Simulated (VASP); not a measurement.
# HCl (I4/mmm) in VASP: notebook

HCl is run at these levels: LDA; tasks: single point.

All numbers are computed with VASP 6.6.1; they aren't measurements. Logs are shortened: lines on timing, memory, paths and dates and some standing lists are left out, and cuts for length are marked.

## Step 1: The cell of the first run

Symmetry: I4/mmm, No. 139, tetragonal system. The conventional cell has a = 3.678 Å, b = 3.678 Å, c = 5.749 Å, α = 90.00°, β = 90.00°, γ = 90.00°. H (site symmetry 4/mmm) has 6 Cl at 2.60 to 2.87 Å within 3.4 Å. Cl (site symmetry 4/mmm) has 6 H at 2.60 to 2.87 Å within 3.4 Å.

## Step 2: Single point, LDA (strain -0.050 along x and y, +0.050 along z)

File INCAR:

```
PREC = Accurate ; ENCUT = 520
EDIFF = 1E-6 ; ISMEAR = 0
SIGMA = 0.15 ; LREAL = False
LASPH = True ; NELM = 80
ALGO = Normal ; ISIF = 2
LWAVE = False ; LCHARG = False
GGA = CA ; NBANDS = 11
```

File KPOINTS:

```
regular mesh
0
Gamma
  16 16 16
```

File POSCAR:

```
HCl
1.0
    0.0000000000      2.6006250000      2.8743750000
    2.6006250000      0.0000000000      2.8743750000
    2.6006250000      2.6006250000      0.0000000000
H Cl
1 1
Direct
    0.0000000000      0.0000000000      0.0000000000
    0.5000000000      0.5000000000      0.5000000000
```

Potentials or basis: VASP PAW LDA potentials, release 64 (H, Cl).

On the command line:

```sh
$ cat potpaw_LDA.64/H/POTCAR potpaw_LDA.64/Cl/POTCAR > POTCAR
$ mpirun -np 1 vasp_std > vasp.out
```

OUTCAR:

```text
PREC = Accurate
   ENCUT = 520
   EDIFF = 1E-6
   ISMEAR = 0
   LREAL = False
   LASPH = True
   NELM = 80
   ISIF = 2
   GGA = CA

 ion  position               nearest neighbor table
   1  0.000  0.000  0.000-
   2  0.500  0.500  0.500-

  LATTYP: Found a body centered tetragonal cell.
 ALAT       =     3.6778391456
 C/A-ratio  =     1.5630781479

  Lattice vectors:

 A1 = (  -2.6006250000,   0.0000000000,   2.8743750000)
 A2 = (   2.6006250000,   0.0000000000,   2.8743750000)
 A3 = (   0.0000000000,   2.6006250000,  -2.8743750000)

Analysis of symmetry for initial positions (statically):
=====================================================================
 Subroutine PRICEL returns:
 Original cell was already a primitive cell.

 Routine SETGRP: Setting up the symmetry group for a
 body centered tetragonal supercell.

 Subroutine GETGRP returns: Found 16 space group operations
 (whereof 16 operations were pure point group operations)
 out of a pool of 16 trial point group operations.

The static configuration has the point symmetry D_4h.

Analysis of symmetry for dynamics (positions and initial velocities):
=====================================================================
 Subroutine PRICEL returns:
 Original cell was already a primitive cell.

 Routine SETGRP: Setting up the symmetry group for a
 body centered tetragonal supercell.

 Subroutine GETGRP returns: Found 16 space group operations
 (whereof 16 operations were pure point group operations)
 out of a pool of 16 trial point group operations.

The dynamic configuration has the point symmetry D_4h.

 Subroutine INISYM returns: Found 16 space group operations
 (whereof 16 operations are pure point group operations),
 and found     1 'primitive' translations

----------------------------------------------------------------------------------------

                                     Primitive cell

  volume of cell :      38.8802

  direct lattice vectors                    reciprocal lattice vectors
     0.000000000  2.600625000  2.874375000    -0.192261476  0.192261476  0.173950859
     2.600625000  0.000000000  2.874375000     0.192261476 -0.192261476  0.173950859
     2.600625000  2.600625000  0.000000000     0.192261476  0.192261476 -0.173950859

  length of vectors
     3.876245868  3.876245868  3.677839146     0.322781430  0.322781430  0.322781430

  position of ions in fractional coordinates (direct lattice)
     0.000000000  0.000000000  0.000000000
     0.500000000  0.500000000  0.500000000

  ion indices of the primitive-cell ions
   primitive index   ion index
                 1           1
                 2           2

----------------------------------------------------------------------------------------

 KPOINTS: regular mesh

Automatic generation of k-mesh.
 Grid dimensions read from file:
 generate k-points for:   16   16   16

 Generating k-lattice:

  Cartesian coordinates                     Fractional coordinates (reciprocal lattice)
    -0.012016342  0.012016342  0.010871929     0.062500000  0.000000000  0.000000000
     0.012016342 -0.012016342  0.010871929     0.000000000  0.062500000  0.000000000
     0.012016342  0.012016342 -0.010871929    -0.000000000 -0.000000000  0.062500000

  Length of vectors
     0.020173839  0.020173839  0.020173839

  Shift w.r.t. Gamma in fractional coordinates (k-lattice)
     0.000000000  0.000000000  0.000000000

 Subroutine IBZKPT returns following result:
 ===========================================

 Found    349 irreducible k-points:

 Following reciprocal coordinates:
            Coordinates               Weight
  0.000000  0.000000  0.000000      1.000000
  0.062500  0.000000  0.000000      8.000000
  0.125000  0.000000  0.000000      8.000000
  0.187500 -0.000000  0.000000      8.000000
  0.250000  0.000000  0.000000      8.000000
  0.312500  0.000000  0.000000      8.000000
[... 16 lines left out ...]
 -0.125000  0.062500  0.000000      8.000000
 -0.062500  0.062500  0.000000      4.000000
 [... further k-points ...]
   k-points           NKPTS =    349   k-points in BZ     NKDIM =    349   number of bands    NBANDS=     11
   number of dos      NEDOS =    301   number of ions     NIONS =      2
   total plane-waves  NPLWV =  25200
   dimension x,y,z NGX =    30 NGY =   30 NGZ =   28
   dimension x,y,z NGXF=    60 NGYF=   60 NGZF=   56
   ions per type =               1   1
   NGX,Y,Z   is equivalent  to a cutoff of  12.87, 12.87, 12.66 a.u.
   NGXF,Y,Z  is equivalent  to a cutoff of  25.73, 25.73, 25.31 a.u.
 SYSTEM =  unknown system
   PREC   = accura    normal or accurate (medium, high low for compatibility)
   ISTART =      0    job   : 0-new  1-cont  2-samecut
   ICHARG =      2    charge: 1-file 2-atom 10-const
   ISPIN  =      1    spin polarized calculation?
   LNONCOLLINEAR =      F non collinear calculations
   LSORBIT =      F    spin-orbit coupling
   LASPH  =      T    aspherical Exc in radial PAW
   ENCUT  =  520.0 eV  38.22 Ry    6.18 a.u.   7.21  7.21  6.84*2*pi/ulx,y,z
   NELM   =     80;   NELMIN=  2; NELMDL= -5     # of ELM steps
   EDIFF  = 0.1E-05   stopping-criterion for ELM
   LREAL  =      F    real-space projection
   EDIFFG = 0.1E-04   stopping-criterion for IOM
   NSW    =      0    number of steps for IOM
   IBRION =     -1    ionic relax: 0-MD 1-quasi-New 2-CG
   NFREE  =      0    steps in history (QN), initial steepest desc. (CG)
   ISIF   =      2    stress and relaxation
   ISYM   =      2    0-nonsym 1-usesym 2-fastsym
   POTIM  = 0.5000    time-step for ionic-motion
   TEBEG  =    0.0;   TEEND  =   0.0 temperature during run
   PSTRESS=    0.0 pullay stress
   NELECT =       8.0000    total number of electrons
   NUPDOWN=      -1.0000    fix difference up-down
   EMIN   =  10.00;   EMAX   =-10.00  energy-range for DOS
   EFERMI =   0.00;   METHOD = LEGACY
   ISMEAR =     0;   SIGMA  =   0.15  broadening in eV -4-tet -1-fermi 0-gaus
   EFERMI_NEDOS =   21; number of points for ismear=-14 and -15
   IALGO  =     38    algorithm
   IMIX   =      4    mixing-type and parameters
     AMIX     =   0.40;   BMIX     =  1.00
     AMIX_MAG =   1.60;   BMIX_MAG =  1.00
  volume/ion in A,a.u.               =      19.44       131.19
  Fermi-wavevector in a.u.,A,eV,Ry     =   0.966485  1.826392 12.709115  0.934094
  Thomas-Fermi vector in A             =   2.096291
   LORBIT       =      0    0 simple, 1 ext, 2 COOP (PROOUT), +10 PAW based schemes
   GGA     = CA    functional components
   LHFCALC =     F    Hartree Fock is set to
   AEXX    =    0.0000 exact exchange contribution
   IVDW    =     0    specifies the selected vdW correction
   LEPSILON=     F    determine dielectric tensor
   LRPA    =     F    only Hartree local field effects (RPA)
 non-spin polarized calculation
 Gauss-broadening in eV      SIGMA  =   0.15
  energy-cutoff  :      520.00
  volume of cell :       38.88
 maximum number of plane-waves:      1070
 NGX is ok and might be reduce to    30

 number of electron       8.0000000 magnetization

 Free energy of the ion-electron system (eV)
  ---------------------------------------------------
  ext. energy  EPLUGINS =         0.00000000
  ---------------------------------------------------
  free energy    TOTEN  =        -3.71016520 eV

  energy without entropy =       -3.70736386  energy(sigma->0) =       -3.70876453

 E-fermi :  -1.9205     XC(G=0):  -8.2508

 val. band max:       -1.9409568568   @ k =   0.4375   0.0000   0.4375
 cond. band min:      -1.8867649996   @ k =  -0.4375   0.0625   0.5000
 fundamental gap:      0.0541918571
 Fermi energy:        -1.9205307030

 k-point     1 :       0.0000    0.0000    0.0000
  band No.  band energies     occupation
      1     -15.1737      2.00000
      2      -2.1163      1.93509
      3      -2.1163      1.93509
      4      -2.0856      1.88045
      5      -1.9857      1.46087
      6       9.1673      0.00000
      7       9.9897      0.00000
      8      10.7788      0.00000
      9      10.7788      0.00000
     10      12.8829      0.00000
     11      13.5247      0.00000

 k-point     2 :       0.0625    0.0000    0.0000
  band No.  band energies     occupation
      1     -15.1574      2.00000
      2      -2.6730      2.00000
      3      -2.1192      1.93889
      4      -2.0248      1.67422
      5      -1.5238      0.00018
      6       9.0623      0.00000
      7       9.9756      0.00000
      8      10.5941      0.00000
      9      10.8302      0.00000
     10      12.5170      0.00000
     11      13.1948      0.00000

 k-point     3 :       0.1250    0.0000    0.0000
  band No.  band energies     occupation
      1     -15.1103      2.00000
      2      -3.2526      2.00000
      3      -2.1272      1.94869
      4      -2.0642      1.82445
      5      -1.0020      0.00000
      6       8.6418      0.00000
      7       9.9180      0.00000
      8      10.4352      0.00000
      9      10.9352      0.00000
     10      12.0764      0.00000
     11      12.5387      0.00000

 k-point     4 :       0.1875   -0.0000    0.0000
  band No.  band energies     occupation
      1     -15.0382      2.00000
      2      -3.8078      2.00000
      3      -2.1390      1.96057
      4      -2.1227      1.94332
      5      -0.5337      0.00000
      6       7.9572      0.00000
      7       9.8718      0.00000
      8      10.3723      0.00000
      9      10.8739      0.00000
     10      12.0572      0.00000
     11      12.2563      0.00000

 k-point     5 :       0.2500    0.0000    0.0000
  band No.  band energies     occupation
      1     -14.9503      2.00000
      2      -4.3131      2.00000
      3      -2.1900      1.98893
      4      -2.1523      1.97113
      5      -0.1306      0.00000
      6       7.2418      0.00000
      7       9.6099      0.00000
      8      10.5096      0.00000
      9      10.5564      0.00000
     10      12.5106      0.00000
     11      12.5310      0.00000
[... 211 lines left out ...]
 k-point    21 :      -0.2500    0.0625    0.0000
  band No.  band energies     occupation
      1     -14.8984      2.00000
      2      -4.5787      2.00000
      3      -2.2705      1.99903
      4      -2.1222      1.94271
      5       0.1164      0.00000
      6       7.1187      0.00000
      7       9.2223      0.00000
      8      10.2775      0.00000
      9      10.6704      0.00000
     10      12.3259      0.00000
     11      13.3536      0.00000

 k-point    22 :      -0.1875    0.0625    0.0000
  band No.  band energies     occupation
      1     -14.9881      2.00000
      2      -4.1402      2.00000
      3      -2.1865      1.98785
      4      -2.1089      1.92420
      5      -0.2300      0.00000
      6       7.8364      0.00000
      7       9.4464      0.00000
      8      10.4186      0.00000
      9      10.7579      0.00000
     10      11.8172      0.00000
     11      12.6624      0.00000

 k-point    23 :      -0.1250    0.0625    0.0000
  band No.  band energies     occupation
      1     -15.0677      2.00000
      2      -3.6481      2.00000
      3      -2.1041      1.91648
      4      -2.1035      1.91543
      5      -0.6454      0.00000
      6       8.5835      0.00000
      7       9.6134      0.00000
      8      10.3174      0.00000
      9      11.0590      0.00000
     10      11.7596      0.00000
     11      12.3021      0.00000

 k-point    24 :      -0.0625    0.0625    0.0000
  band No.  band energies     occupation
      1     -15.1266      2.00000
      2      -3.1372      2.00000
      3      -2.1070      1.92123
      4      -2.0371      1.72828
      5      -1.1054      0.00000
      6       9.0366      0.00000
      7      10.0005      0.00000
      8      10.1732      0.00000
      9      10.9271      0.00000
     10      12.3492      0.00000
     11      12.3961      0.00000

 [... further k-points ...]

------------------------ aborting loop because EDIFF is reached ----------------------------------------

  FORCE on cell =-STRESS in cart. coord.  units (eV):
  Direction    XX          YY          ZZ          XY          YZ          ZX
  --------------------------------------------------------------------------------------
  -------------------------------------------------------------------------------------
  Total       -3.4205280     -3.4205280     -1.7689314      0.0000000      0.0000000     -0.0000000
  in kB     -140.9531682   -140.9531682    -72.8941530      0.0000000      0.0000000     -0.0000000
  external PRESSURE =    -118.2668298 kB  Pullay stress =       0.0000000 kB

 VOLUME and BASIS-vectors are now :
 -----------------------------------------------------------------------------
  energy-cutoff  :      520.00
  volume of cell :       38.88
      direct lattice vectors                 reciprocal lattice vectors
     0.000000000  2.600625000  2.874375000    -0.192261476  0.192261476  0.173950859
     2.600625000  0.000000000  2.874375000     0.192261476 -0.192261476  0.173950859
     2.600625000  2.600625000  0.000000000     0.192261476  0.192261476 -0.173950859

 POSITION                                       TOTAL-FORCE (eV/Angst)
 -----------------------------------------------------------------------------------
      0.00000      0.00000      0.00000         0.000000      0.000000      0.000000
      2.60062      2.60062      2.87438        -0.000000     -0.000000      0.000000
 -----------------------------------------------------------------------------------
    total drift:                                0.000000     -0.000000      0.000000

  FREE ENERGIE OF THE ION-ELECTRON SYSTEM (eV)
  ---------------------------------------------------
  free  energy   TOTEN  =        -3.7101652020 eV

  energy  without entropy=       -3.7073638610  energy(sigma->0) =       -3.70876453
```

Run time: 58 s. Hardware: 1 thread of Intel Xeon 6975P-C (Granite Rapids), shared host; peak memory 0.24 GiB.

What came out:

* Free energy: -3.7102 eV
* Pressure: -11.8 GPa
* Band gap on the k mesh: zero (bands 4 and 5 overlap by 0.18 eV)

Stress tensor (GPa, compression positive):
```
-14.10   0.00   0.00
  0.00 -14.10   0.00
  0.00   0.00  -7.29
```

Levels at points of the mesh, in eV from the Fermi level:
```
           k point  band 1  band 2  band 3  band 4  band 5  band 6  band 7  band 8  band 9
(0.00, 0.00, 0.00)  -13.25   -0.20   -0.20   -0.17   -0.07   11.09   11.91   12.70   12.70
(0.50, 0.00, 0.00)  -12.78   -3.43   -0.44   -0.26    2.58    7.64   10.63   11.41   14.17
(0.50, 0.50, 0.00)  -12.77   -2.08   -0.73   -0.73   -0.14    9.37   11.42   15.39   15.56
(0.50, 0.00, 0.50)  -12.61   -2.13   -1.18   -0.69   -0.27    9.00   12.53   14.12   14.83
```

Caveat: the cell differs from its parent crystal (strain -0.050 along x and y, +0.050 along z); the stress differs along the axes, from -14 to -7 GPa; the nearest neighbours stand farther apart than a usual bond; semilocal functionals underestimate gaps, and a narrow one can read as zero.

## Step 3: Single point, LDA (strain +0.000 along x and y, -0.050 along z)

File INCAR:

```
  PREC = Accurate
  ENCUT = 520
  EDIFF = 1E-6
  ISMEAR = 0
  SIGMA = 0.15
  LREAL = F
  LASPH = T
  NELM = 60
  ALGO = Normal
  ISIF = 2
  LWAVE = F
  LCHARG = F
  GGA = CA
  NBANDS = 11
```

KPOINTS is that of step 2.

File POSCAR:

```
HCl
1.0
    0.0000000000      2.7375000000      2.6006250000
    2.7375000000      0.0000000000      2.6006250000
    2.7375000000      2.7375000000      0.0000000000
H Cl
1 1
Direct
    0.0000000000      0.0000000000      0.0000000000
    0.5000000000      0.5000000000      0.5000000000
```

Potentials or basis: VASP PAW LDA potentials, release 64 (H, Cl).

On the command line:

```sh
$ cat potpaw_LDA.64/H/POTCAR potpaw_LDA.64/Cl/POTCAR > POTCAR
$ mpirun -np 1 vasp_std > vasp.out
```

Run time: 46 s. Hardware: 1 thread of Intel Xeon 6975P-C (Granite Rapids), shared host; peak memory 0.24 GiB.

It converged, with:

```yaml
Free_energy: -3.6620 eV
Pressure: -11.8 GPa
Band_gap_on_the_k_mesh: zero (bands 4 and 5 overlap by 0.16 eV)
```

Stress tensor (GPa, compression positive):
```
-10.39   0.00   0.00
  0.00 -10.39   0.00
  0.00   0.00 -14.68
```

Levels at points of the mesh, in eV from the Fermi level:
```tsv
k point	band 1	band 2	band 3	band 4	band 5	band 6	band 7	band 8	band 9
(0.00, 0.00, 0.00)	-13.23	-0.22	-0.19	-0.11	-0.11	11.43	12.26	12.26	12.65
(0.50, 0.00, 0.00)	-12.77	-3.38	-0.38	-0.32	2.49	7.64	10.75	11.21	14.22
(0.50, 0.50, 0.00)	-12.61	-2.11	-0.93	-0.93	-0.27	8.94	12.52	14.75	14.75
(0.50, 0.00, 0.50)	-12.68	-2.10	-0.95	-0.70	-0.21	9.17	11.92	14.75	15.09
```

Caveat: the cell differs from its parent crystal (strain +0.000 along x and y, -0.050 along z); the cell stands under tension; the nearest neighbours stand farther apart than a usual bond; semilocal functionals underestimate gaps, and a narrow one can read as zero.

## Step 4: Single point, LDA (strain -0.025 along x and y, +0.050 along z)

File INCAR:

```
SYSTEM = HCl
  PREC = Accurate
  ENCUT = 520
  EDIFF = 1E-6
  ISMEAR = 0
  SIGMA = 0.15
  LREAL = .FALSE.
  LASPH = .TRUE.
  NELM = 60
  ALGO = Normal
  ISIF = 2
  LWAVE = .FALSE.
  LCHARG = .FALSE.
  NBANDS = 11
```

File KPOINTS:

```
Automatic mesh
0
G
  16 16 16
  0 0 0
```

File POSCAR:

```
HCl
1.0
    0.0000000000      2.6690625000      2.8743750000
    2.6690625000      0.0000000000      2.8743750000
    2.6690625000      2.6690625000      0.0000000000
H Cl
1 1
Direct
    0.0000000000      0.0000000000      0.0000000000
    0.5000000000      0.5000000000      0.5000000000
```

On the command line:

```sh
$ cat potpaw_LDA.64/H/POTCAR potpaw_LDA.64/Cl/POTCAR > POTCAR
$ mpirun -np 1 vasp_std > vasp.out
```

Wall time 60 s (1 thread of Intel Xeon 6975P-C (Granite Rapids), shared host); peak memory 0.25 GiB.

It converged, with:

| Item | Value |
| --- | --- |
| Free energy | -3.5350 eV |
| Pressure | -11.4 GPa |
| Band gap on the k mesh | zero (bands 4 and 5 overlap by 0.11 eV) |

Stress tensor (GPa, compression positive):
```
-13.10   0.00   0.00
  0.00 -13.10   0.00
  0.00   0.00  -8.07
```

Levels at points of the mesh, in eV from the Fermi level:
```csv
k point,band 2,band 3,band 4,band 5,band 6,band 7
"(0.00, 0.00, 0.00)",-0.22,-0.20,-0.20,-0.09,10.97,11.98
"(0.50, 0.00, 0.00)",-3.18,-0.39,-0.29,2.36,7.61,10.66
"(0.50, 0.50, 0.00)",-1.91,-0.72,-0.72,-0.14,9.34,11.26
"(0.50, 0.00, 0.50)",-1.96,-1.02,-0.68,-0.22,9.07,12.06
```

Caveat: the cell differs from its parent crystal (strain -0.025 along x and y, +0.050 along z); the stress differs along the axes, from -13 to -8 GPa; the nearest neighbours stand farther apart than a usual bond; semilocal functionals underestimate gaps, and a narrow one can read as zero.

(Part 1 of 2 ends here.)

The gap in the log of VASP goes by the Fermi energy; the results here count the filled bands.